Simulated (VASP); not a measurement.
# ZnSe7 (Im-3m) in VASP: single point with PBE

Aim: the single point of ZnSe7 with PBE.

Everything below comes from runs of VASP 6.6.1. Logs are shortened: lines on timing, memory, paths and dates and some standing lists are left out, and cuts for length are marked.

## Step 1: The cell of the first run

The structure is cubic, space group Im-3m (No. 229). The conventional cell has a = 6.839 Å, b = 6.839 Å, c = 6.839 Å, α = 90.00°, β = 90.00°, γ = 90.00°. Within 3.9 Å of Zn (site symmetry m-3m) lie 14 Se at 2.96 to 3.42 Å. Se (site symmetry 4/mmm) has 12 Se at 2.96 to 3.42 Å and 2 Zn at 3.42 Å within 3.9 Å. Se (site symmetry -3m) has 2 Zn at 2.96 Å and 12 Se at 2.96 to 3.42 Å within 3.9 Å.

The cell was generated, and may not be a known phase.

## Step 2: Single point, PBE

Contents of INCAR:

```
SYSTEM = ZnSe7
PREC     = Accurate       ! precision mode
ENCUT    = 500            ! plane-wave cutoff, eV
EDIFF    = 1E-6           ! SCF threshold, eV
ISMEAR   = 0              ! smearing method
SIGMA    = 0.2            ! smearing width, eV
LREAL    = .FALSE.        ! projectors in reciprocal space
LASPH    = .TRUE.         ! aspherical terms in the spheres
NELM     = 120            ! most SCF steps
ALGO     = Normal         ! electronic algorithm
ISIF     = 2              ! what is computed and relaxed
LWAVE    = .FALSE.        ! write WAVECAR
LCHARG   = .TRUE.         ! write CHGCAR
GGA      = PE             ! functional
LELF     = .TRUE.         ! ELF
LVHAR    = .TRUE.       
NBANDS   = 37             ! bands
GGA_COMPAT= .FALSE.
```

Contents of KPOINTS:

```
Automatic mesh
0
G
  3 3 3
  0 0 0
```

Contents of POSCAR:

```
ZnSe7
1.0
   -3.4193416766      3.4193416766      3.4193416766
    3.4193416766     -3.4193416766      3.4193416766
    3.4193416766      3.4193416766     -3.4193416766
Zn Se
1 7
Direct
    0.0000000000      0.0000000000      0.0000000000
    0.0000000000      0.5000000000      0.5000000000
    0.5000000000      0.5000000000      0.0000000000
    0.5000000000      0.0000000000      0.5000000000
    0.0000000000      0.0000000000      0.5000000000
    0.0000000000      0.5000000000      0.0000000000
    0.5000000000      0.0000000000      0.0000000000
    0.5000000000      0.5000000000      0.5000000000
```

Potentials or basis: VASP PAW PBE potentials, release 64 (Zn, Se).

Launch:

```sh
$ cat potpaw_PBE.64/Zn/POTCAR potpaw_PBE.64/Se/POTCAR > POTCAR
$ mpirun -np 1 vasp_std > vasp.out
```

OUTCAR:

```text
SYSTEM = ZnSe7
   PREC = Accurate
   ENCUT = 500
   EDIFF = 1E-6
   ISMEAR = 0
   LREAL = .FALSE.
   LASPH = .TRUE.
   NELM = 120
   ISIF = 2
   GGA = PE

 ion  position               nearest neighbor table
   1  0.000  0.000  0.000-
   2  0.000  0.500  0.500-
   3  0.500  0.500  0.000-
   4  0.500  0.000  0.500-
   5  0.000  0.000  0.500-
   6  0.000  0.500  0.000-
   7  0.500  0.000  0.000-
   8  0.500  0.500  0.500-

  LATTYP: Found a body centered cubic cell.
 ALAT       =     6.8386833532

  Lattice vectors:

 A1 = (  -3.4193416766,   3.4193416766,   3.4193416766)
 A2 = (   3.4193416766,  -3.4193416766,   3.4193416766)
 A3 = (   3.4193416766,   3.4193416766,  -3.4193416766)

Analysis of symmetry for initial positions (statically):
=====================================================================
 Subroutine PRICEL returns:
 Original cell was already a primitive cell.

 Routine SETGRP: Setting up the symmetry group for a
 body centered cubic supercell.

 Subroutine GETGRP returns: Found 48 space group operations
 (whereof 48 operations were pure point group operations)
 out of a pool of 48 trial point group operations.

The static configuration has the point symmetry O_h .

Analysis of symmetry for dynamics (positions and initial velocities):
=====================================================================
 Subroutine PRICEL returns:
 Original cell was already a primitive cell.

 Routine SETGRP: Setting up the symmetry group for a
 body centered cubic supercell.

 Subroutine GETGRP returns: Found 48 space group operations
 (whereof 48 operations were pure point group operations)
 out of a pool of 48 trial point group operations.

The dynamic configuration has the point symmetry O_h .

 Subroutine INISYM returns: Found 48 space group operations
 (whereof 48 operations are pure point group operations),
 and found     1 'primitive' translations

----------------------------------------------------------------------------------------

                                     Primitive cell

  volume of cell :     159.9144

  direct lattice vectors                    reciprocal lattice vectors
    -3.419341677  3.419341677  3.419341677     0.000000000  0.146226978  0.146226978
     3.419341677 -3.419341677  3.419341677     0.146226978  0.000000000  0.146226978
     3.419341677  3.419341677 -3.419341677     0.146226978  0.146226978  0.000000000

  length of vectors
     5.922473512  5.922473512  5.922473512     0.206796175  0.206796175  0.206796175

  position of ions in fractional coordinates (direct lattice)
     0.000000000  0.000000000  0.000000000
     0.000000000  0.500000000  0.500000000
     0.500000000  0.500000000  0.000000000
     0.500000000  0.000000000  0.500000000
     0.000000000  0.000000000  0.500000000
     0.000000000  0.500000000  0.000000000
     0.500000000  0.000000000  0.000000000
     0.500000000  0.500000000  0.500000000

  ion indices of the primitive-cell ions
   primitive index   ion index
                 1           1
                 2           2
                 3           3
                 4           4
                 5           5
                 6           6
                 7           7
                 8           8

----------------------------------------------------------------------------------------

 KPOINTS: Automatic mesh

Automatic generation of k-mesh.
 Grid dimensions read from file:
 generate k-points for:    3    3    3

 Generating k-lattice:

  Cartesian coordinates                     Fractional coordinates (reciprocal lattice)
     0.000000000  0.048742326  0.048742326     0.333333333  0.000000000  0.000000000
     0.048742326  0.000000000  0.048742326     0.000000000  0.333333333  0.000000000
     0.048742326  0.048742326  0.000000000     0.000000000  0.000000000  0.333333333

  Length of vectors
     0.068932058  0.068932058  0.068932058

  Shift w.r.t. Gamma in fractional coordinates (k-lattice)
     0.000000000  0.000000000  0.000000000

 Subroutine IBZKPT returns following result:
 ===========================================

 Found      4 irreducible k-points:

 Following reciprocal coordinates:
            Coordinates               Weight
  0.000000  0.000000  0.000000      1.000000
  0.333333  0.000000  0.000000     12.000000
  0.333333  0.333333  0.000000      8.000000
 -0.333333  0.333333  0.333333      6.000000
   k-points           NKPTS =      4   k-points in BZ     NKDIM =      4   number of bands    NBANDS=     37
   number of dos      NEDOS =    301   number of ions     NIONS =      8
   total plane-waves  NPLWV = 110592
   dimension x,y,z NGX =    48 NGY =   48 NGZ =   48
   dimension x,y,z NGXF=    96 NGYF=   96 NGZF=   96
   ions per type =               1   7
   NGX,Y,Z   is equivalent  to a cutoff of  13.47, 13.47, 13.47 a.u.
   NGXF,Y,Z  is equivalent  to a cutoff of  26.95, 26.95, 26.95 a.u.
 SYSTEM =  ZnSe7
   PREC   = accura    normal or accurate (medium, high low for compatibility)
   ISTART =      0    job   : 0-new  1-cont  2-samecut
   ICHARG =      2    charge: 1-file 2-atom 10-const
   ISPIN  =      1    spin polarized calculation?
   LNONCOLLINEAR =      F non collinear calculations
   LSORBIT =      F    spin-orbit coupling
   LASPH  =      T    aspherical Exc in radial PAW
   ENCUT  =  500.0 eV  36.75 Ry    6.06 a.u.  10.80 10.80 10.80*2*pi/ulx,y,z
   NELM   =    120;   NELMIN=  2; NELMDL= -5     # of ELM steps
   EDIFF  = 0.1E-05   stopping-criterion for ELM
   LREAL  =      F    real-space projection
   EDIFFG = 0.1E-04   stopping-criterion for IOM
   NSW    =      0    number of steps for IOM
   IBRION =     -1    ionic relax: 0-MD 1-quasi-New 2-CG
   NFREE  =      0    steps in history (QN), initial steepest desc. (CG)
   ISIF   =      2    stress and relaxation
   ISYM   =      2    0-nonsym 1-usesym 2-fastsym
   POTIM  = 0.5000    time-step for ionic-motion
   TEBEG  =    0.0;   TEEND  =   0.0 temperature during run
   PSTRESS=    0.0 pullay stress
   NELECT =      54.0000    total number of electrons
   NUPDOWN=      -1.0000    fix difference up-down
   EMIN   =  10.00;   EMAX   =-10.00  energy-range for DOS
   EFERMI =   0.00;   METHOD = LEGACY
   ISMEAR =     0;   SIGMA  =   0.20  broadening in eV -4-tet -1-fermi 0-gaus
   EFERMI_NEDOS =   21; number of points for ismear=-14 and -15
   IALGO  =     38    algorithm
   IMIX   =      4    mixing-type and parameters
     AMIX     =   0.40;   BMIX     =  1.00
     AMIX_MAG =   1.60;   BMIX_MAG =  1.00
  volume/ion in A,a.u.               =      19.99       134.89
  Fermi-wavevector in a.u.,A,eV,Ry     =   1.140014  2.154314 17.682571  1.299632
  Thomas-Fermi vector in A             =   2.276717
   LORBIT       =      0    0 simple, 1 ext, 2 COOP (PROOUT), +10 PAW based schemes
   GGA     = PE    functional components
   LHFCALC =     F    Hartree Fock is set to
   AEXX    =    0.0000 exact exchange contribution
   IVDW    =     0    specifies the selected vdW correction
   LEPSILON=     F    determine dielectric tensor
   LRPA    =     F    only Hartree local field effects (RPA)
 non-spin polarized calculation
 Gauss-broadening in eV      SIGMA  =   0.20
  energy-cutoff  :      500.00
  volume of cell :      159.91
 maximum number of plane-waves:      4093
 NGX is ok and might be reduce to    48

 number of electron      53.9999984 magnetization

 Free energy of the ion-electron system (eV)
  ---------------------------------------------------
  ext. energy  EPLUGINS =         0.00000000
  ---------------------------------------------------
  free energy    TOTEN  =       -21.63951576 eV

  energy without entropy =      -21.50034769  energy(sigma->0) =      -21.56993172

 E-fermi :   5.2603     XC(G=0): -10.6017

 val. band max:        5.2513912447   @ k =   0.3333   0.3333   0.0000
 cond. band min:       5.2763340468   @ k =   0.0000   0.0000   0.0000
 fundamental gap:      0.0249428021
 Fermi energy:         5.2602938302

 k-point     1 :       0.0000    0.0000    0.0000
  band No.  band energies     occupation
      1     -10.7923      2.00000
      2      -7.6583      2.00000
      3      -7.6583      2.00000
      4      -7.4821      2.00000
      5      -7.4821      2.00000
      6      -7.4821      2.00000
[... 29 lines left out ...]
     36       9.5213      0.00000
     37      12.2823      0.00000

 k-point     2 :       0.3333    0.0000    0.0000
  band No.  band energies     occupation
      1     -10.2481      2.00000
      2      -8.7110      2.00000
      3      -7.7756      2.00000
      4      -7.6205      2.00000
      5      -7.5689      2.00000
      6      -7.2350      2.00000
[... 29 lines left out ...]
     36      11.1803      0.00000
     37      11.7097      0.00000

 k-point     3 :       0.3333    0.3333    0.0000
  band No.  band energies     occupation
      1      -9.3672      2.00000
      2      -9.3672      2.00000
      3      -8.7609      2.00000
      4      -7.7047      2.00000
      5      -6.9239      2.00000
      6      -6.8706      2.00000
[... 29 lines left out ...]
     36       9.7705      0.00000
     37      11.9760      0.00000

 k-point     4 :      -0.3333    0.3333    0.3333
  band No.  band energies     occupation
      1      -9.7163      2.00000
      2      -8.4513      2.00000
      3      -8.2331      2.00000
      4      -8.2331      2.00000
      5      -7.7465      2.00000
      6      -6.9896      2.00000
[... 29 lines left out ...]
     36      10.3719      0.00000
     37      10.5653      0.00000

------------------------ aborting loop because EDIFF is reached ----------------------------------------

  FORCE on cell =-STRESS in cart. coord.  units (eV):
  Direction    XX          YY          ZZ          XY          YZ          ZX
  --------------------------------------------------------------------------------------
  -------------------------------------------------------------------------------------
  Total        0.7039985      0.7039985      0.7039985      0.0000000      0.0000000     -0.0000000
  in kB        7.0533399      7.0533399      7.0533399      0.0000000      0.0000000     -0.0000000
  external PRESSURE =       7.0533399 kB  Pullay stress =       0.0000000 kB

 VOLUME and BASIS-vectors are now :
 -----------------------------------------------------------------------------
  energy-cutoff  :      500.00
  volume of cell :      159.91
      direct lattice vectors                 reciprocal lattice vectors
    -3.419341677  3.419341677  3.419341677     0.000000000  0.146226978  0.146226978
     3.419341677 -3.419341677  3.419341677     0.146226978  0.000000000  0.146226978
     3.419341677  3.419341677 -3.419341677     0.146226978  0.146226978  0.000000000

 POSITION                                       TOTAL-FORCE (eV/Angst)
 -----------------------------------------------------------------------------------
      0.00000      0.00000      0.00000         0.000000      0.000000     -0.000000
      3.41934      0.00000      0.00000        -0.000000     -0.000000      0.000000
      0.00000      0.00000      3.41934         0.000000     -0.000000      0.000000
      0.00000      3.41934      0.00000        -0.000000      0.000000     -0.000000
      1.70967      1.70967     -1.70967        -0.000000     -0.000000     -0.000000
      1.70967     -1.70967      1.70967         0.000000      0.000000     -0.000000
     -1.70967      1.70967      1.70967        -0.000000      0.000000     -0.000000
      1.70967      1.70967      1.70967         0.000000      0.000000     -0.000000
 -----------------------------------------------------------------------------------
    total drift:                                0.000000      0.000000     -0.000000

  FREE ENERGIE OF THE ION-ELECTRON SYSTEM (eV)
  ---------------------------------------------------
  free  energy   TOTEN  =       -21.6395157595 eV

  energy  without entropy=      -21.5003476871  energy(sigma->0) =      -21.56993172
```

It took 50 s on 1 thread of Intel Xeon 8481C, shared host; peak memory 0.32 GiB.

Results:

```yaml
Free_energy: -21.6395 eV
Pressure: 0.7 GPa
Band_gap_on_the_k_mesh: zero (bands 27 and 28 overlap by 0.98 eV)
```

Caveat: the k points lie up to 0.43 Å⁻¹ apart, too coarse for converged energies and pressures of a metal.

The gap in the log of VASP goes by the Fermi energy; the results here count the filled bands.